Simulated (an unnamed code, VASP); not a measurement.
# GeCl2 in VASP and in the unnamed code

File INCAR:

```
SYSTEM = GeCl2
  PREC = Accurate
  ENCUT = 600
  EDIFF = 1E-6
  ISMEAR = 0
  SIGMA = 0.1
  LREAL = .False.
  LASPH = .True.
  NELM = 80
  ALGO = Normal
  ISIF = 3
  LWAVE = .False.
  LCHARG = .False.
  GGA = PE
  IVDW = 12
  IBRION = 2
  NSW = 90
  EDIFFG = -0.04
```

KPOINTS

```
regular mesh
0
Gamma
  6 6 2
  0 0 0
```

Contents of POSCAR:

```
GeCl2
1.0
    3.5399982200      0.0000000000      0.0000000000
   -1.7699991100      3.0657283900      0.0000000000
    0.0000000000      0.0000000000     11.7599999700
Ge Cl
2 4
Direct
    0.0000000000      0.0000000000      0.0000000000
    0.0000000000      0.0000000000      0.5000000000
    0.6666666700      0.3333333300      0.1237244900
    0.3333333300      0.6666666700      0.8762755100
    0.6666666700      0.3333333300      0.3762755100
    0.3333333300      0.6666666700      0.6237244900
```

Input for the unnamed code:

```yaml
crystal:
  lattice:
    - [3.53999822, 0.0, 0.0]
    - [-1.76999911, 3.06572839, 0.0]
    - [0.0, 0.0, 11.75999997]
  atoms:
    - { symbol: Ge, position: [0.0, 0.0, 0.0] }
    - { symbol: Ge, position: [0.0, 0.0, 0.5] }
    - { symbol: Cl, position: [0.66666667, 0.33333333, 0.12372449] }
    - { symbol: Cl, position: [0.33333333, 0.66666667, 0.87627551] }
    - { symbol: Cl, position: [0.66666667, 0.33333333, 0.37627551] }
    - { symbol: Cl, position: [0.33333333, 0.66666667, 0.62372449] }
basis:
  ecutwfc: 420
kpoints:
  mp_grid: { grid: [6, 6, 2] }
hamiltonian:
  xc: pbe
  dispersion: d3bj
scf:
  occupations: { method: gaussian, width: 0.1 }
  lower_state_search: "off"
output:
  forces: true
  stress: true
  eigenvalues: true
relax:
  adjacent_minimum: "off"
  f_tol: 0.04
  max_steps: 70
  cell: { stress_tol: 0.4 }
```

Alike in both runs: task relaxation of cell and atoms; functional PBE; dispersion D3(BJ); k mesh 6 × 6 × 2; occupations gaussian, width 0.1 eV; no spin polarisation.

|  | VASP | unnamed code |
| --- | --- | --- |
| version | VASP 6.6.1 | unnamed code |
| potentials or method | VASP PAW PBE potentials, release 64 (Ge_d, Cl), cutoff 600 eV | scalar-relativistic, plane waves, PAW |
| valence electrons in the cell | 56 | 56 |

The unnamed code gave:

| Item | Value |
| --- | --- |
| gap on the k mesh at the Fermi level, each at its own relaxed structure (eV) | 2.57 |
| relaxed volume (Å³/atom) | 28.60 |
| relaxed length of the cell vector where the two differ most in proportion (Å) | 13.184 |

**Question.** What did VASP give for the same quantities?

**Answer.** gap on the k mesh at the Fermi level, each at its own relaxed structure (eV): 2.53; relaxed volume (Å³/atom): 28.38; relaxed length of the cell vector where the two differ most in proportion (Å): 13.016.

The unnamed code's warnings: dispersion switch in reach, relaxed geometry near dispersion switch.

Noted on VASP's run: the volume moved by over 15 %.

Time and hardware:

|  | VASP | unnamed code |
| --- | --- | --- |
| wall time | not given | 12 s |
| run on | 1 core | 1 thread |
| processor | Intel Xeon 8259CL | AMD EPYC 9R45 (Zen 5) |
| launch command | `mpirun -np 1 vasp_std > vasp.out` | `dft run input.yaml --threads 1 --pin off --max-ram 2048MiB --backend cpu --events-out ev --progress --plain --runs-dir out` |

Each time is that of a single run on a host shared with other jobs, which can slow it. The unnamed code's time covers its whole relaxation, of 8 steps. The unnamed code was a development build. These times show the scale of the cost.
